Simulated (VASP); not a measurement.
# SnH (P4/nmm) in VASP: notebook

SnH is run at these levels: PBE; tasks: single point.

All numbers are computed with VASP 6.6.1; they aren't measurements. Logs are shortened: lines on timing, memory, paths and dates and some standing lists are left out, and cuts for length are marked.

## (1) The cell of the first run

Symmetry: P4/nmm, No. 129, tetragonal system. Conventional cell: a = 3.718 Å, b = 3.718 Å, c = 4.773 Å, α = 90.00°, β = 90.00°, γ = 90.00°. Sn (site symmetry 4mm) has 4 H at 2.27 Å within 3.0 Å. Within 3.0 Å of H (site symmetry -4m2) lie 4 Sn at 2.27 Å and 4 H at 2.63 Å.

## (2) Single point, PBE

The input, INCAR:

```
SYSTEM = SnH
ALGO = Normal
EDIFF = 1E-7
ENCUT = 520
GGA = PE
ISIF = 2
ISMEAR = 0
LASPH = .True.
LCHARG = .False.
LREAL = .False.
LWAVE = .False.
NBANDS = 23
NELM = 100
PREC = Accurate
SIGMA = 0.1
```

The input, KPOINTS:

```
k-points
0
Gamma
  4 4 4
  0 0 0
```

The input, POSCAR:

```
SnH
1.0
    3.7180862901      0.0000000000      0.0000000000
    0.0000000000      3.7180862901      0.0000000000
    0.0000000000      0.0000000000      4.7726754628
Sn H
2 2
Direct
    0.0000000000      0.5000000000      0.2740550578
    0.5000000000      0.0000000000      0.7259449422
    0.0000000000      0.0000000000      0.0000000000
    0.5000000000      0.5000000000      0.0000000000
```

Potentials or basis: VASP PAW PBE potentials, release 64 (Sn_d, H).

Started as:

```sh
$ cat potpaw_PBE.64/Sn_d/POTCAR potpaw_PBE.64/H/POTCAR > POTCAR
$ mpirun -np 1 vasp_std > vasp.out
```

OUTCAR:

```text
SYSTEM = SnH
   EDIFF = 1E-7
   ENCUT = 520
   GGA = PE
   ISIF = 2
   ISMEAR = 0
   LASPH = .True.
   LREAL = .False.
   NELM = 100
   PREC = Accurate

 ion  position               nearest neighbor table
   1  0.000  0.500  0.274-   3 2.27   4 2.27   3 2.27   4 2.27   2 3.40   2 3.40   2 3.40   2 3.40
                             2 3.71   2 3.71   2 3.71   2 3.71
   2  0.500  0.000  0.726-   3 2.27   4 2.27   4 2.27   3 2.27   1 3.40   1 3.40   1 3.40   1 3.40
                             1 3.71   1 3.71   1 3.71   1 3.71
   3  0.000  0.000  0.000-   1 2.27   2 2.27   1 2.27   2 2.27
   4  0.500  0.500  0.000-   1 2.27   2 2.27   2 2.27   1 2.27

  LATTYP: Found a simple tetragonal cell.
 ALAT       =     3.7180862901
 C/A-ratio  =     1.2836376271

  Lattice vectors:

 A1 = (   3.7180862901,   0.0000000000,   0.0000000000)
 A2 = (   0.0000000000,   3.7180862901,   0.0000000000)
 A3 = (   0.0000000000,   0.0000000000,   4.7726754628)

Analysis of symmetry for initial positions (statically):
=====================================================================
 Subroutine PRICEL returns:
 Original cell was already a primitive cell.

 Routine SETGRP: Setting up the symmetry group for a
 simple tetragonal supercell.

 Subroutine GETGRP returns: Found 16 space group operations
 (whereof  8 operations were pure point group operations)
 out of a pool of 16 trial point group operations.

The static configuration has the point symmetry D_2d.
 The point group associated with its full space group is D_4h.

Analysis of symmetry for dynamics (positions and initial velocities):
=====================================================================
 Subroutine PRICEL returns:
 Original cell was already a primitive cell.

 Routine SETGRP: Setting up the symmetry group for a
 simple tetragonal supercell.

 Subroutine GETGRP returns: Found 16 space group operations
 (whereof  8 operations were pure point group operations)
 out of a pool of 16 trial point group operations.

The dynamic configuration has the point symmetry D_2d.
 The point group associated with its full space group is D_4h.

 Subroutine INISYM returns: Found 16 space group operations
 (whereof  8 operations are pure point group operations),
 and found     1 'primitive' translations

----------------------------------------------------------------------------------------

                                     Primitive cell

  volume of cell :      65.9783

  direct lattice vectors                    reciprocal lattice vectors
     3.718086290  0.000000000  0.000000000     0.268955565  0.000000000  0.000000000
     0.000000000  3.718086290  0.000000000     0.000000000  0.268955565  0.000000000
     0.000000000  0.000000000  4.772675463     0.000000000  0.000000000  0.209526084

  length of vectors
     3.718086290  3.718086290  4.772675463     0.268955565  0.268955565  0.209526084

  position of ions in fractional coordinates (direct lattice)
     0.000000000  0.500000000  0.274055058
     0.500000000  0.000000000  0.725944942
     0.000000000  0.000000000  0.000000000
     0.500000000  0.500000000  0.000000000

  ion indices of the primitive-cell ions
   primitive index   ion index
                 1           1
                 2           2
                 3           3
                 4           4

----------------------------------------------------------------------------------------

 KPOINTS: k-points

Automatic generation of k-mesh.
 Grid dimensions read from file:
 generate k-points for:    4    4    4

 Generating k-lattice:

  Cartesian coordinates                     Fractional coordinates (reciprocal lattice)
     0.067238891  0.000000000  0.000000000     0.250000000  0.000000000  0.000000000
     0.000000000  0.067238891  0.000000000     0.000000000  0.250000000  0.000000000
     0.000000000  0.000000000  0.052381521     0.000000000  0.000000000  0.250000000

  Length of vectors
     0.067238891  0.067238891  0.052381521

  Shift w.r.t. Gamma in fractional coordinates (k-lattice)
     0.000000000  0.000000000  0.000000000

 Subroutine IBZKPT returns following result:
 ===========================================

 Found     18 irreducible k-points:

 Following reciprocal coordinates:
            Coordinates               Weight
  0.000000  0.000000  0.000000      1.000000
  0.250000  0.000000  0.000000      4.000000
  0.500000  0.000000  0.000000      2.000000
  0.250000  0.250000  0.000000      4.000000
  0.500000  0.250000  0.000000      4.000000
  0.500000  0.500000  0.000000      1.000000
[... 10 lines left out ...]
  0.500000  0.250000  0.500000      4.000000
  0.500000  0.500000  0.500000      1.000000
   k-points           NKPTS =     18   k-points in BZ     NKDIM =     18   number of bands    NBANDS=     23
   number of dos      NEDOS =    301   number of ions     NIONS =      4
   total plane-waves  NPLWV =  28224
   dimension x,y,z NGX =    28 NGY =   28 NGZ =   36
   dimension x,y,z NGXF=    56 NGYF=   56 NGZF=   72
   ions per type =               2   2
   NGX,Y,Z   is equivalent  to a cutoff of  12.52, 12.52, 12.54 a.u.
   NGXF,Y,Z  is equivalent  to a cutoff of  25.04, 25.04, 25.08 a.u.
 SYSTEM =  SnH
   PREC   = accura    normal or accurate (medium, high low for compatibility)
   ISTART =      0    job   : 0-new  1-cont  2-samecut
   ICHARG =      2    charge: 1-file 2-atom 10-const
   ISPIN  =      1    spin polarized calculation?
   LNONCOLLINEAR =      F non collinear calculations
   LSORBIT =      F    spin-orbit coupling
   LASPH  =      T    aspherical Exc in radial PAW
   ENCUT  =  520.0 eV  38.22 Ry    6.18 a.u.   6.91  6.91  8.87*2*pi/ulx,y,z
   NELM   =    100;   NELMIN=  2; NELMDL= -5     # of ELM steps
   EDIFF  = 0.1E-06   stopping-criterion for ELM
   LREAL  =      F    real-space projection
   EDIFFG = 0.1E-05   stopping-criterion for IOM
   NSW    =      0    number of steps for IOM
   IBRION =     -1    ionic relax: 0-MD 1-quasi-New 2-CG
   NFREE  =      0    steps in history (QN), initial steepest desc. (CG)
   ISIF   =      2    stress and relaxation
   ISYM   =      2    0-nonsym 1-usesym 2-fastsym
   POTIM  = 0.5000    time-step for ionic-motion
   TEBEG  =    0.0;   TEEND  =   0.0 temperature during run
   PSTRESS=    0.0 pullay stress
   NELECT =      30.0000    total number of electrons
   NUPDOWN=      -1.0000    fix difference up-down
   EMIN   =  10.00;   EMAX   =-10.00  energy-range for DOS
   EFERMI =   0.00;   METHOD = LEGACY
   ISMEAR =     0;   SIGMA  =   0.10  broadening in eV -4-tet -1-fermi 0-gaus
   EFERMI_NEDOS =   21; number of points for ismear=-14 and -15
   IALGO  =     38    algorithm
   IMIX   =      4    mixing-type and parameters
     AMIX     =   0.40;   BMIX     =  1.00
     AMIX_MAG =   1.60;   BMIX_MAG =  1.00
  volume/ion in A,a.u.               =      16.49       111.31
  Fermi-wavevector in a.u.,A,eV,Ry     =   1.258872  2.378923 21.561958  1.584759
  Thomas-Fermi vector in A             =   2.392460
   LORBIT       =      0    0 simple, 1 ext, 2 COOP (PROOUT), +10 PAW based schemes
   GGA     = PE    functional components
   LHFCALC =     F    Hartree Fock is set to
   AEXX    =    0.0000 exact exchange contribution
   IVDW    =     0    specifies the selected vdW correction
   LEPSILON=     F    determine dielectric tensor
   LRPA    =     F    only Hartree local field effects (RPA)
 non-spin polarized calculation
 Gauss-broadening in eV      SIGMA  =   0.10
  energy-cutoff  :      520.00
  volume of cell :       65.98
 maximum number of plane-waves:      1788
 NGX is ok and might be reduce to    28

 number of electron      30.0000010 magnetization

 Free energy of the ion-electron system (eV)
  ---------------------------------------------------
  ext. energy  EPLUGINS =         0.00000000
  ---------------------------------------------------
  free energy    TOTEN  =       -12.77060746 eV

  energy without entropy =      -12.76773884  energy(sigma->0) =      -12.76917315

 E-fermi :   6.6325     XC(G=0):  -9.9438

 val. band max:        6.4044447838   @ k =   0.2500   0.2500   0.2500
 cond. band min:       6.6799700572   @ k =   0.5000   0.5000   0.2500
 fundamental gap:      0.2755252734
 Fermi energy:         6.6325002311

 k-point     1 :       0.0000    0.0000    0.0000
  band No.  band energies     occupation
      1     -15.0250      2.00000
      2     -14.9769      2.00000
      3     -14.9769      2.00000
      4     -14.9723      2.00000
      5     -14.9532      2.00000
      6     -14.9462      2.00000
[... 15 lines left out ...]
     22      14.6998      0.00000
     23      16.1520      0.00000

 k-point     2 :       0.2500    0.0000    0.0000
  band No.  band energies     occupation
      1     -14.9945      2.00000
      2     -14.9731      2.00000
      3     -14.9645      2.00000
      4     -14.9555      2.00000
      5     -14.9487      2.00000
      6     -14.9392      2.00000
[... 15 lines left out ...]
     22      15.5657      0.00000
     23      16.6751      0.00000

 k-point     3 :       0.5000    0.0000    0.0000
  band No.  band energies     occupation
      1     -14.9592      2.00000
      2     -14.9592      2.00000
      3     -14.9538      2.00000
      4     -14.9538      2.00000
      5     -14.9402      2.00000
      6     -14.9402      2.00000
[... 15 lines left out ...]
     22      15.0216      0.00000
     23      17.9452      0.00000
[... 339 lines left out ...]
 k-point    17 :       0.5000    0.2500    0.5000
  band No.  band energies     occupation
      1     -14.9819      2.00000
      2     -14.9819      2.00000
      3     -14.9557      2.00000
      4     -14.9557      2.00000
      5     -14.9223      2.00000
      6     -14.9223      2.00000
[... 15 lines left out ...]
     22      15.8058      0.00000
     23      18.4749      0.00000

 k-point    18 :       0.5000    0.5000    0.5000
  band No.  band energies     occupation
      1     -14.9631      2.00000
      2     -14.9631      2.00000
      3     -14.9573      2.00000
      4     -14.9573      2.00000
      5     -14.9236      2.00000
      6     -14.9236      2.00000
[... 15 lines left out ...]
     22      17.1767      0.00000
     23      18.4149      0.00000

------------------------ aborting loop because EDIFF is reached ----------------------------------------

  FORCE on cell =-STRESS in cart. coord.  units (eV):
  Direction    XX          YY          ZZ          XY          YZ          ZX
  --------------------------------------------------------------------------------------
  -------------------------------------------------------------------------------------
  Total       -0.0494783     -0.0494783     -0.0381773      0.0000000      0.0000000      0.0000000
  in kB       -1.2015013     -1.2015013     -0.9270759      0.0000000      0.0000000      0.0000000
  external PRESSURE =      -1.1100261 kB  Pullay stress =       0.0000000 kB

 VOLUME and BASIS-vectors are now :
 -----------------------------------------------------------------------------
  energy-cutoff  :      520.00
  volume of cell :       65.98
      direct lattice vectors                 reciprocal lattice vectors
     3.718086290  0.000000000  0.000000000     0.268955565  0.000000000  0.000000000
     0.000000000  3.718086290  0.000000000     0.000000000  0.268955565  0.000000000
     0.000000000  0.000000000  4.772675463     0.000000000  0.000000000  0.209526084

 POSITION                                       TOTAL-FORCE (eV/Angst)
 -----------------------------------------------------------------------------------
      0.00000      1.85904      1.30798        -0.000000      0.000000      0.010315
      1.85904      0.00000      3.46470         0.000000      0.000000     -0.010315
      0.00000      0.00000      0.00000        -0.000000      0.000000      0.000000
      1.85904      1.85904      0.00000        -0.000000      0.000000      0.000000
 -----------------------------------------------------------------------------------
    total drift:                                0.000000      0.000000      0.000000

  FREE ENERGIE OF THE ION-ELECTRON SYSTEM (eV)
  ---------------------------------------------------
  free  energy   TOTEN  =       -12.7706074625 eV

  energy  without entropy=      -12.7677388369  energy(sigma->0) =      -12.76917315
```

Wall time 12 s (1 thread of AMD EPYC 9R45 (Zen 5), shared host); peak memory 0.14 GiB.

What came out:

```yaml
Free_energy: -12.7706 eV
Pressure: -0.1 GPa
Largest_force: 0.010 eV/Å
Band_gap_on_the_k_mesh: zero (bands 15 and 16 overlap by 4.93 eV)
```

Forces in eV/Å, atoms in the order of the input:
```
Sn   0.000  0.000  0.010
Sn   0.000  0.000 -0.010
H    0.000  0.000  0.000
H    0.000  0.000  0.000
```

Caveat: the k points lie up to 0.42 Å⁻¹ apart, too coarse for converged energies and pressures of a metal; spin-orbit coupling is left out, which moves the levels of the heavy elements.

## (3) Single point, PBE

This run uses another cell than the first one, of 16.23 Å³/atom.

The input, INCAR:

```
SYSTEM = SnH
  ALGO = Normal
  EDIFF = 1E-6
  ENCUT = 520
  GGA = PE
  ISIF = 2
  ISMEAR = 0
  LASPH = .TRUE.
  LCHARG = .FALSE.
  LREAL = .FALSE.
  LWAVE = .FALSE.
  NBANDS = 23
  NELM = 100
  PREC = Accurate
  SIGMA = 0.1
```

The input, KPOINTS:

```
k-points
0
G
  6 6 4
  0 0 0
```

The input, POSCAR:

```
SnH
1.0
    3.5654139301      0.0000000000      0.0000000000
    0.0000000000      3.5654139301      0.0000000000
    0.0000000000      0.0000000000      5.1076696169
Sn H
2 2
Direct
    0.0000000000      0.5000000000      0.2791603304
    0.5000000000      0.0000000000      0.7208396696
    0.0000000000      0.0000000000      0.0000000000
    0.5000000000      0.5000000000      0.0000000000
```

Potentials or basis: VASP PAW PBE potentials, release 64 (Sn_d, H).

Started as:

```sh
$ cat potpaw_PBE.64/Sn_d/POTCAR potpaw_PBE.64/H/POTCAR > POTCAR
$ mpirun -np 1 vasp_std > vasp.out
```

Run time: 21 s. Hardware: 1 thread of AMD EPYC 9R45 (Zen 5), shared host; peak memory 0.16 GiB.

It converged, with:

```
Free energy            : -12.7408 eV
Pressure               : -0.1 GPa
Largest force          : 0.018 eV/Å
Band gap on the k mesh : zero (bands 15 and 16 overlap by 5.40 eV)
```

Forces on the atoms (eV/Å):
```
Sn   0.000  0.000  0.018
Sn   0.000  0.000 -0.018
H    0.000  0.000  0.000
H    0.000  0.000  0.000
```

Levels at points of the mesh, in eV from the Fermi level:
```tsv
k point	band 11	band 12	band 13	band 14	band 15	band 16	band 17	band 18	band 19	band 20
(0.00, 0.00, 0.00)	-11.47	-5.74	-5.58	-1.54	1.12	1.12	4.26	5.90	5.90	6.22
(0.50, 0.00, 0.00)	-8.57	-8.57	-2.88	-2.88	-1.58	-1.58	3.93	3.93	4.94	4.94
(0.50, 0.50, 0.00)	-5.85	-5.85	-5.63	-5.63	0.87	0.87	1.04	1.04	1.05	1.05
(0.00, 0.00, 0.50)	-10.37	-9.59	-1.50	0.38	1.22	2.40	2.40	3.03	3.03	5.71
(0.50, 0.00, 0.50)	-7.87	-7.87	-5.74	-5.74	2.89	2.89	4.08	4.08	4.18	4.18
(0.50, 0.50, 0.50)	-5.42	-5.42	-5.17	-5.17	-2.51	-2.51	-0.63	-0.63	6.12	6.12
```

Caveat: spin-orbit coupling is left out, which moves the levels of the heavy elements.

The gap in the log of VASP goes by the Fermi energy; the results here count the filled bands.